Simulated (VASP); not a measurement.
A run of VASP 6.6.1:

File POSCAR:

```
ZnSe
1.0
    0.0000000000      2.8324246788      2.9040850232
    2.8324246788      0.0000000000      2.9040850232
    2.8324246788      2.8324246788      0.0000000000
Zn Se
1 1
Direct
    0.0000000000      0.0000000000      0.0000000000
    0.2500000000      0.2500000000      0.2500000000
```

INCAR.step1

```
  PREC = Accurate
  ENCUT = 520
  EDIFF = 1E-5
  ISMEAR = 0
  SIGMA = 0.01
  LREAL = F
  LASPH = T
  NELM = 60
  ALGO = Normal
  ISIF = 2
  LWAVE = T
  LCHARG = F
  GGA = PE
  NBANDS = 16
  KPAR = 2
```

File INCAR.step2:

```
  PREC = Accurate
  ENCUT = 520
  EDIFF = 1E-7
  ISMEAR = 0
  SIGMA = 0.01
  LREAL = F
  LASPH = T
  NELM = 60
  ALGO = Normal
  ISIF = 2
  LWAVE = F
  LCHARG = F
  GGA = PE
  LHFCALC = T
  HFSCREEN = 0.2079
  PRECFOCK = Normal
  ISTART = 1
  NBANDS = 16
  KPAR = 2
```

KPOINTS

```
Automatic mesh
0
Gamma
  6 6 6
```

Potentials or basis: VASP PAW PBE potentials, release 64 (Zn, Se).

Command:

```sh
$ cat potpaw_PBE.64/Zn/POTCAR potpaw_PBE.64/Se/POTCAR > POTCAR
$ cp INCAR.step1 INCAR
$ mpirun -np 2 vasp_std > vasp.out
$ cp INCAR.step2 INCAR
$ mpirun -np 2 vasp_std > vasp.out
```

Hardware: 2 MPI ranks on AMD EPYC 9R45 96-Core Processor (Zen 5), on a shared host.

Question: How long does it take, and how much memory?

Answer: It took 26 min on 2 MPI ranks on AMD EPYC 9R45 96-Core Processor (Zen 5), on a shared host, peak memory 0.27 GiB a rank. Counts: k points 30.
